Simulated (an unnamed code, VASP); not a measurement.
One calculation of Y2Te, two programs

Contents of INCAR:

```
PREC = Accurate
ENCUT = 600
EDIFF = 1E-7
ISMEAR = 0
SIGMA = 0.1
LREAL = F
LASPH = T
NELM = 80
ALGO = Fast
ISIF = 3
LWAVE = F
LCHARG = F
GGA = PE
IBRION = 2
NSW = 100
EDIFFG = -0.01
```

KPOINTS

```
regular mesh
0
Gamma
  12 12 12
```

Contents of POSCAR:

```
Y2Te
1.0
    0.0000000000      3.5890438993      3.5890438993
    3.5890438993      0.0000000000      3.5890438993
    3.5890438993      3.5890438993      0.0000000000
Y Te
2 1
Direct
    0.2500000000      0.2500000000      0.2500000000
    0.7500000000      0.7500000000      0.7500000000
    0.0000000000      0.0000000000      0.0000000000
```

Input for the unnamed code:

```yaml
crystal:
  lattice:
    - [0.0, 3.5890438993, 3.5890438993]
    - [3.5890438993, 0.0, 3.5890438993]
    - [3.5890438993, 3.5890438993, 0.0]
  atoms:
    - { symbol: "Y", position: [0.25, 0.25, 0.25] }
    - { symbol: "Y", position: [0.75, 0.75, 0.75] }
    - { symbol: Te, position: [0.0, 0.0, 0.0] }
basis:
  ecutwfc: 420
kpoints:
  mp_grid: { grid: [12, 12, 12] }
hamiltonian:
  xc: pbe
scf:
  occupations: { method: gaussian, width: 0.1 }
output:
  forces: true
  stress: true
  eigenvalues: true
relax:
  adjacent_minimum: "off"
  f_tol: 0.01
  max_steps: 80
  cell: { stress_tol: 0.05 }
```

Alike in both runs: task relaxation of cell and atoms; functional PBE; k mesh 12 × 12 × 12; occupations gaussian, width 0.1 eV; no spin polarisation.

```csv
,VASP,unnamed code
version,VASP 6.6.1,unnamed code
potentials or method,"VASP PAW PBE potentials, release 64 (Y_sv, Te)","scalar-relativistic, plane waves, PAW"
plane-wave cutoff (eV),600,420
valence electrons in the cell,28,38
```

The unnamed code gave:

| Property | Result |
| --- | --- |
| gap on the k mesh at the Fermi level, each at its own relaxed structure (eV) | none |
| relaxed volume (Å³/atom) | 30.58 |
| relaxed length of the cell vector where the two differ most in proportion (Å) | 5.062 |

Problem. What did VASP give for the same quantities?

Solution. gap on the k mesh at the Fermi level, each at its own relaxed structure (eV): none; relaxed volume (Å³/atom): 30.56; relaxed length of the cell vector where the two differ most in proportion (Å): 5.061.

A gap of «none» marks a metal or a gap that the smearing closes. VASP's potentials hold 28 valence electrons a cell and the unnamed code's 38, so a difference there can come from the potentials and not from the codes.

Spin-orbit coupling is off throughout.

Cost of the runs:

|  | unnamed code | VASP |
| --- | --- | --- |
| wall time | 17 s | not given |
| run on | 1 thread | 1 core |
| processor | Intel Xeon 6975P-C (Granite Rapids) | AMD EPYC 9R45 (Zen 5) |
| launch command | `dft run input.yaml --threads 1 --pin off --max-ram 2560MiB --backend cpu --events-out ev --progress --plain --runs-dir out` | `mpirun -np 1 vasp_std > vasp.out` |

Each run was timed once on a host shared with other jobs, which can slow it. The unnamed code's time covers its whole relaxation, of 4 steps. The unnamed code was a development build.
